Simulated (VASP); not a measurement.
# NbTe (P-6m2) in VASP: a series of runs

The runs below take NbTe through single point, with PBEsol, PBE0.

Program: VASP 6.6.1. These are calculated values, not measurements. Logs are shortened: lines on timing, memory, paths and dates and some standing lists are left out, and cuts for length are marked.

## Step 1: The cell of the first run

It takes space group P-6m2 (No. 187, hexagonal). Conventional cell: a = 3.703 Å, b = 3.703 Å, c = 3.842 Å, α = 90.00°, β = 90.00°, γ = 120.00°. Within 3.9 Å of Te (site symmetry -6m2) lie 6 Nb at 2.87 Å and 8 Te at 3.70 to 3.84 Å. Nb (site symmetry -6m2) has 6 Te at 2.87 Å and 8 Nb at 3.70 to 3.84 Å within 3.9 Å.

## Step 2: Single point, PBEsol

Contents of INCAR:

```
SYSTEM = NbTe
ALGO = Normal
EDIFF = 1E-6
ENCUT = 500
GGA = PS
GGA_COMPAT = .False.
ISIF = 2
ISMEAR = -1
LASPH = .True.
LCHARG = .False.
LREAL = .False.
LWAVE = .False.
NBANDS = 16
NELM = 120
PREC = Accurate
SIGMA = 0.05
```

Contents of KPOINTS:

```
k-points
0
Gamma
  8 8 7
  0 0 0
```

Contents of POSCAR:

```
NbTe
1.0
    3.7029743866      0.0000000000      0.0000000000
   -1.8514871933      3.2068698884      0.0000000000
    0.0000000000      0.0000000000      3.8419794400
Te Nb
1 1
Direct
    0.6666666667      0.3333333333      0.0000000000
    0.0000000000      0.0000000000      0.5000000000
```

Potentials or basis: VASP PAW PBE potentials, release 64 (Te, Nb_sv).

On the command line:

```console
$ cat potpaw_PBE.64/Te/POTCAR potpaw_PBE.64/Nb_sv/POTCAR > POTCAR
$ mpirun -np 1 vasp_std > vasp.out
```

OUTCAR:

```text
SYSTEM = NbTe
   EDIFF = 1E-6
   ENCUT = 500
   GGA = PS
   ISIF = 2
   ISMEAR = -1
   LASPH = .True.
   LREAL = .False.
   NELM = 120
   PREC = Accurate

 ion  position               nearest neighbor table
   1  0.667  0.333  0.000-   2 2.87   2 2.87   2 2.87   2 2.87   2 2.87   2 2.87
   2  0.000  0.000  0.500-   1 2.87   1 2.87   1 2.87   1 2.87   1 2.87   1 2.87

  LATTYP: Found a hexagonal cell.
 ALAT       =     3.7029743866
 C/A-ratio  =     1.0375387564

  Lattice vectors:

 A1 = (   3.7029743866,   0.0000000000,   0.0000000000)
 A2 = (  -1.8514871933,   3.2068698884,   0.0000000000)
 A3 = (   0.0000000000,   0.0000000000,   3.8419794400)

Analysis of symmetry for initial positions (statically):
=====================================================================
 Subroutine PRICEL returns:
 Original cell was already a primitive cell.

 Routine SETGRP: Setting up the symmetry group for a
 hexagonal supercell.

 Subroutine GETGRP returns: Found 12 space group operations
 (whereof 12 operations were pure point group operations)
 out of a pool of 24 trial point group operations.

The static configuration has the point symmetry D_3h.

Analysis of symmetry for dynamics (positions and initial velocities):
=====================================================================
 Subroutine PRICEL returns:
 Original cell was already a primitive cell.

 Routine SETGRP: Setting up the symmetry group for a
 hexagonal supercell.

 Subroutine GETGRP returns: Found 12 space group operations
 (whereof 12 operations were pure point group operations)
 out of a pool of 24 trial point group operations.

The dynamic configuration has the point symmetry D_3h.

 Subroutine INISYM returns: Found 12 space group operations
 (whereof 12 operations are pure point group operations),
 and found     1 'primitive' translations

----------------------------------------------------------------------------------------

                                     Primitive cell

  volume of cell :      45.6233

  direct lattice vectors                    reciprocal lattice vectors
     3.702974387  0.000000000  0.000000000     0.270053178  0.155915275  0.000000000
    -1.851487193  3.206869888  0.000000000     0.000000000  0.311830550  0.000000000
     0.000000000  0.000000000  3.841979440     0.000000000  0.000000000  0.260282496
[... 75 lines left out ...]
   PREC   = accura    normal or accurate (medium, high low for compatibility)
   ISTART =      0    job   : 0-new  1-cont  2-samecut
   ICHARG =      2    charge: 1-file 2-atom 10-const
   ISPIN  =      1    spin polarized calculation?
   LNONCOLLINEAR =      F non collinear calculations
   LSORBIT =      F    spin-orbit coupling
   LASPH  =      T    aspherical Exc in radial PAW
   ENCUT  =  500.0 eV  36.75 Ry    6.06 a.u.   6.75  6.75  7.00*2*pi/ulx,y,z
   NELM   =    120;   NELMIN=  2; NELMDL= -5     # of ELM steps
   EDIFF  = 0.1E-05   stopping-criterion for ELM
   LREAL  =      F    real-space projection
   EDIFFG = 0.1E-04   stopping-criterion for IOM
   NSW    =      0    number of steps for IOM
   IBRION =     -1    ionic relax: 0-MD 1-quasi-New 2-CG
   NFREE  =      0    steps in history (QN), initial steepest desc. (CG)
   ISIF   =      2    stress and relaxation
   ISYM   =      2    0-nonsym 1-usesym 2-fastsym
   POTIM  = 0.5000    time-step for ionic-motion
   TEBEG  =    0.0;   TEEND  =   0.0 temperature during run
   PSTRESS=    0.0 pullay stress
   NELECT =      19.0000    total number of electrons
   NUPDOWN=      -1.0000    fix difference up-down
   EMIN   =  10.00;   EMAX   =-10.00  energy-range for DOS
   EFERMI =   0.00;   METHOD = LEGACY
   ISMEAR =    -1;   SIGMA  =   0.05  broadening in eV -4-tet -1-fermi 0-gaus
   EFERMI_NEDOS =   21; number of points for ismear=-14 and -15
   IALGO  =     38    algorithm
   IMIX   =      4    mixing-type and parameters
     AMIX     =   0.40;   BMIX     =  1.00
     AMIX_MAG =   1.60;   BMIX_MAG =  1.00
  volume/ion in A,a.u.               =      22.81       153.94
  Fermi-wavevector in a.u.,A,eV,Ry     =   1.222542  2.310269 20.335378  1.494608
  Thomas-Fermi vector in A             =   2.357685
   LORBIT       =      0    0 simple, 1 ext, 2 COOP (PROOUT), +10 PAW based schemes
   GGA     = PS    functional components
   LHFCALC =     F    Hartree Fock is set to
   AEXX    =    0.0000 exact exchange contribution
   IVDW    =     0    specifies the selected vdW correction
   LEPSILON=     F    determine dielectric tensor
   LRPA    =     F    only Hartree local field effects (RPA)
 non-spin polarized calculation
  energy-cutoff  :      500.00
  volume of cell :       45.62
 maximum number of plane-waves:      1170
 NGX is ok and might be reduce to    28

 number of electron      18.9999998 magnetization

 Free energy of the ion-electron system (eV)
  ---------------------------------------------------
  ext. energy  EPLUGINS =         0.00000000
  ---------------------------------------------------
  free energy    TOTEN  =       -14.76685404 eV

  energy without entropy =      -14.75589330  energy(sigma->0) =      -14.76137367

 E-fermi :  10.3383     XC(G=0): -11.2165

 val. band max:       10.2870822588   @ k =   0.2500  -0.0000   0.4286
 cond. band min:      10.4005858283   @ k =   0.1250  -0.0000   0.0000
 fundamental gap:      0.1135035695
 Fermi energy:        10.3382795970

 k-point     1 :       0.0000    0.0000    0.0000
  band No.  band energies     occupation
      1     -45.2314      2.00000
      2     -21.4480      2.00000
      3     -21.2266      2.00000
      4     -21.2266      2.00000
      5      -3.6824      2.00000
      6       7.4515      2.00000
[... 433 lines left out ...]
      3     -21.3255      2.00000
      4     -21.2467      2.00000
      5      -2.0909      2.00000
      6       4.2750      2.00000
[... 8 lines left out ...]
     15      16.2423      0.00000
     16      18.7362      0.00000

 [... further k-points ...]
[... 5 lines left out ...]
  --------------------------------------------------------------------------------------
  -------------------------------------------------------------------------------------
  Total       -2.3525475     -2.3525475     -3.8144831     -0.0000000      0.0000000      0.0000000
  in kB      -82.6155689    -82.6155689   -133.9550818     -0.0000000      0.0000000      0.0000000
  external PRESSURE =     -99.7287398 kB  Pullay stress =       0.0000000 kB

 VOLUME and BASIS-vectors are now :
 -----------------------------------------------------------------------------
  energy-cutoff  :      500.00
  volume of cell :       45.62
      direct lattice vectors                 reciprocal lattice vectors
     3.702974387  0.000000000  0.000000000     0.270053178  0.155915275  0.000000000
    -1.851487193  3.206869888  0.000000000     0.000000000  0.311830550  0.000000000
     0.000000000  0.000000000  3.841979440     0.000000000  0.000000000  0.260282496

 POSITION                                       TOTAL-FORCE (eV/Angst)
 -----------------------------------------------------------------------------------
      1.85149      1.06896      0.00000         0.000000      0.000000      0.000000
      0.00000      0.00000      1.92099        -0.000000      0.000000      0.000000
 -----------------------------------------------------------------------------------
    total drift:                               -0.000000      0.000000     -0.000000

  FREE ENERGIE OF THE ION-ELECTRON SYSTEM (eV)
  ---------------------------------------------------
  free  energy   TOTEN  =       -14.7668540357 eV

  energy  without entropy=      -14.7558933021  energy(sigma->0) =      -14.76137367
```

OSZICAR:

```text
N       E                     dE             d eps       ncg     rms          rms(c)
DAV:   1     0.143185114275E+03    0.14319E+03   -0.93649E+03  1288   0.105E+03
DAV:   2    -0.541727515708E+01   -0.14860E+03   -0.14499E+03  1632   0.356E+02
DAV:   3    -0.151102414433E+02   -0.96930E+01   -0.95416E+01  2384   0.680E+01
DAV:   4    -0.153182330032E+02   -0.20799E+00   -0.20781E+00  1480   0.986E+00
DAV:   5    -0.153258521837E+02   -0.76192E-02   -0.76179E-02  2120   0.183E+00    0.674E+00
DAV:   6    -0.148070635822E+02    0.51879E+00   -0.17617E+00  1928   0.107E+01    0.276E+00
DAV:   7    -0.147770852341E+02    0.29978E-01   -0.91551E-02  1504   0.215E+00    0.150E+00
DAV:   8    -0.147670077259E+02    0.10078E-01   -0.25212E-02  1832   0.951E-01    0.198E-01
DAV:   9    -0.147668643873E+02    0.14334E-03   -0.18984E-03  1688   0.345E-01    0.131E-01
DAV:  10    -0.147668565906E+02    0.77967E-05   -0.30461E-04  1936   0.177E-01    0.243E-02
DAV:  11    -0.147668544473E+02    0.21433E-05   -0.26265E-05  2032   0.497E-02    0.140E-02
DAV:  12    -0.147668540357E+02    0.41160E-06   -0.11496E-06  1176   0.985E-03
   1 F= -.14766854E+02 E0= -.14761374E+02  d E =-.109607E-01
```

Wall time 27 s (1 thread of Intel Xeon 8481C, shared host); peak memory 0.17 GiB.

Results:

| Quantity | Value |
| --- | --- |
| Free energy | -14.7669 eV |
| Pressure | -10.0 GPa |
| Band gap on the k mesh | zero (an odd number of electrons rules out a gap without spin polarisation) |

Caveat: the stress differs along the axes, from -13 to -8 GPa; the PAW data sets were made with another functional, which shifts forces and pressure a little; spin-orbit coupling is left out, which moves the levels of the heavy elements; an odd number of electrons without spin polarisation forces a metal; a magnetic or distorted state may lie lower.

## Step 3: Single point, PBEsol

This run uses another cell than the first one, of 21.06 Å³/atom.

Contents of INCAR:

```
PREC = Accurate
ENCUT = 500
EDIFF = 1E-6
ISMEAR = -1
SIGMA = 0.05
LREAL = False
LASPH = True
NELM = 120
ALGO = Normal
ISIF = 2
LWAVE = False
LCHARG = True
GGA = PS
LELF = True
LVHAR = True
NBANDS = 16
GGA_COMPAT = False
```

Contents of KPOINTS:

```
Automatic mesh
0
Gamma
  8 8 7
```

Edit POSCAR of step 2 so:

```diff
@@ -4,3 +4,3 @@
    -1.8514871933      3.2068698884      0.0000000000
-    0.0000000000      0.0000000000      3.8419794400
+    0.0000000000      0.0000000000      3.5464425600
 Te Nb
```

Potentials or basis: VASP PAW PBE potentials, release 64 (Te, Nb_sv).

On the command line:

```console
$ cat potpaw_PBE.64/Te/POTCAR potpaw_PBE.64/Nb_sv/POTCAR > POTCAR
$ mpirun -np 1 vasp_std > vasp.out
```

OUTCAR:

```text
PREC = Accurate
   ENCUT = 500
   EDIFF = 1E-6
   ISMEAR = -1
   LREAL = False
   LASPH = True
   NELM = 120
   ISIF = 2
   GGA = PS

 ion  position               nearest neighbor table
   1  0.667  0.333  0.000-   2 2.78   2 2.78   2 2.78   2 2.78   2 2.78   2 2.78
   2  0.000  0.000  0.500-   1 2.78   1 2.78   1 2.78   1 2.78   1 2.78   1 2.78

  LATTYP: Found a hexagonal cell.
 ALAT       =     3.7029743866
 C/A-ratio  =     0.9577280828

  Lattice vectors:

 A1 = (   3.7029743866,   0.0000000000,   0.0000000000)
[... 626 lines left out ...]
      4     -20.0104      2.00000
      5      -1.2684      2.00000
      6       5.0624      2.00000
[... 8 lines left out ...]
     15      18.1652      0.00000
     16      20.2127      0.00000

 [... further k-points ...]
[... 5 lines left out ...]
  --------------------------------------------------------------------------------------
  -------------------------------------------------------------------------------------
  Total       -0.3511513     -0.3511513      1.2870295      0.0000000     -0.0000000      0.0000000
  in kB      -13.3591823    -13.3591823     48.9636874      0.0000000     -0.0000000      0.0000000
  external PRESSURE =       7.4151076 kB  Pullay stress =       0.0000000 kB

 VOLUME and BASIS-vectors are now :
 -----------------------------------------------------------------------------
  energy-cutoff  :      500.00
  volume of cell :       42.11
      direct lattice vectors                 reciprocal lattice vectors
     3.702974387  0.000000000  0.000000000     0.270053178  0.155915275  0.000000000
    -1.851487193  3.206869888  0.000000000     0.000000000  0.311830550  0.000000000
     0.000000000  0.000000000  3.546442560     0.000000000  0.000000000  0.281972705

 POSITION                                       TOTAL-FORCE (eV/Angst)
 -----------------------------------------------------------------------------------
      1.85149      1.06896      0.00000         0.000000      0.000000      0.000000
      0.00000      0.00000      1.77322        -0.000000      0.000000      0.000000
 -----------------------------------------------------------------------------------
    total drift:                               -0.000000      0.000000     -0.000000

  FREE ENERGIE OF THE ION-ELECTRON SYSTEM (eV)
  ---------------------------------------------------
  free  energy   TOTEN  =       -14.8750598912 eV

  energy  without entropy=      -14.8634214920  energy(sigma->0) =      -14.86924069
```

OSZICAR:

```text
N       E                     dE             d eps       ncg     rms          rms(c)
DAV:   1     0.144624014229E+03    0.14462E+03   -0.95045E+03  1280   0.107E+03
DAV:   2    -0.569038100685E+01   -0.15031E+03   -0.14634E+03  1632   0.357E+02
DAV:   3    -0.151013315099E+02   -0.94110E+01   -0.92733E+01  2360   0.685E+01
DAV:   4    -0.153124739553E+02   -0.21114E+00   -0.21095E+00  1528   0.981E+00
DAV:   5    -0.153199511905E+02   -0.74772E-02   -0.74761E-02  2128   0.186E+00    0.760E+00
DAV:   6    -0.149092714624E+02    0.41068E+00   -0.12965E+00  1992   0.973E+00    0.329E+00
DAV:   7    -0.148837600194E+02    0.25511E-01   -0.65545E-02  1576   0.186E+00    0.170E+00
DAV:   8    -0.148750960880E+02    0.86639E-02   -0.19409E-02  1800   0.918E-01    0.213E-01
DAV:   9    -0.148750579437E+02    0.38144E-04   -0.15550E-03  1656   0.308E-01    0.124E-01
DAV:  10    -0.148750640827E+02   -0.61390E-05   -0.25592E-04  1888   0.165E-01    0.196E-02
DAV:  11    -0.148750603026E+02    0.37800E-05   -0.16915E-05  1816   0.393E-02    0.149E-02
DAV:  12    -0.148750598912E+02    0.41143E-06   -0.67783E-07  1232   0.917E-03
   1 F= -.14875060E+02 E0= -.14869241E+02  d E =-.116384E-01
```

stdout:

```text
POSCAR found type information on POSCAR TeNb
 POSCAR found :  2 types and       2 ions
 scaLAPACK will be used
 -----------------------------------------------------------------------------
|                                                                             |
|                                                                             |
|     You enforced a specific xc type in the INCAR file but a different       |
|     I HOPE YOU KNOW WHAT YOU ARE DOING!                                     |
|                                                                             |
 -----------------------------------------------------------------------------

 LDA part: xc-table for (Slater+PW92), standard interpolation
 POSCAR, INCAR and KPOINTS ok, starting setup
 FFT: planning ... GRIDC
 FFT: planning ... GRID_SOFT
 FFT: planning ... GRID
 WAVECAR not read
 entering main loop
```

Run time: 28 s. Hardware: 1 thread of Intel Xeon 8481C, shared host; peak memory 0.17 GiB.

Results:

| Item | Value |
| --- | --- |
| Free energy | -14.8751 eV |
| Pressure | 0.7 GPa |
| Band gap on the k mesh | zero (an odd number of electrons rules out a gap without spin polarisation) |

Levels at points of the mesh, in eV from the Fermi level:
| k point | band 6 | band 7 | band 8 | band 9 | band 10 | band 11 | band 12 | band 13 | band 14 | band 15 |
| --- | --- | --- | --- | --- | --- | --- | --- | --- | --- | --- |
| (0.00, 0.00, 0.00) | -3.53 | -3.53 | -3.18 | -1.91 | 0.18 | 0.18 | 2.62 | 2.62 | 2.89 | 6.13 |
| (0.50, 0.00, 0.00) | -7.42 | -3.66 | -2.86 | -2.82 | -0.12 | 1.15 | 1.36 | 3.40 | 4.18 | 5.99 |

Caveat: the stress differs along the axes, from -1 to 5 GPa; the PAW data sets were made with another functional, which shifts forces and pressure a little; spin-orbit coupling is left out, which moves the levels of the heavy elements; an odd number of electrons without spin polarisation forces a metal; a magnetic or distorted state may lie lower.

(Continued in part 2 of 2.)

The gap in the log of VASP goes by the Fermi energy; the results here count the filled bands.